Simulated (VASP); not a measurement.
Wanted: the native input for a VASP 6.6.1 run.

| Item | Value |
| --- | --- |
| Task | single point |
| Functional | PBEsol |
| Potentials or basis | VASP PAW PBE potentials, release 64 (Mg, Se) |
| Cutoff | 600 eV |
| k mesh | 6 × 6 × 4 |
| Occupations | gaussian, width 0.02 eV |
| Spin | no spin polarisation |
| Dipole correction | no |
| Further INCAR settings | ALGO = Normal; EDIFF = 1e-06; NBANDS = 16 |

The structure of MgSe (o.eA) lies in POSCAR:

```
MgSe
1.0
    4.1979968241      0.0000000000      0.0000000000
    0.0000000000      4.1979968241      0.0000000000
    0.0000000000      0.0000000000      5.9368641112
Mg Se
2 2
Direct
    0.0000000000      0.0000000000      0.0000000000
    0.5000000000      0.5000000000      0.5000000000
    0.0000000000      0.5000000000      0.2500000000
    0.5000000000      1.0000000000      0.7500000000
```

One way to write it, as run:

INCAR

```
SYSTEM = MgSe
PREC = Accurate
ENCUT = 600
EDIFF = 1E-6
ISMEAR = 0
SIGMA = 0.02
LREAL = .FALSE.
LASPH = .TRUE.
NELM = 120
ALGO = Normal
ISIF = 2
LWAVE = .FALSE.
LCHARG = .FALSE.
GGA = PS
NBANDS = 16
GGA_COMPAT = .FALSE.
```

KPOINTS

```
Automatic mesh
0
G
  6 6 4
  0 0 0
```

Potentials or basis: VASP PAW PBE potentials, release 64 (Mg, Se).

The run is started by

```console
$ cat potpaw_PBE.64/Mg/POTCAR potpaw_PBE.64/Se/POTCAR > POTCAR
$ mpirun -np 1 vasp_std > vasp.out
```

It gave:

The pressure is 0.0 GPa. The band gap on the k mesh is 2.52 eV.

Caveat: the PAW data sets were made with another functional, which shifts forces and pressure a little.

Run time: 52 s on 1 thread of Intel Xeon 6975P-C, with other jobs on the host, peak memory 0.26 GiB.
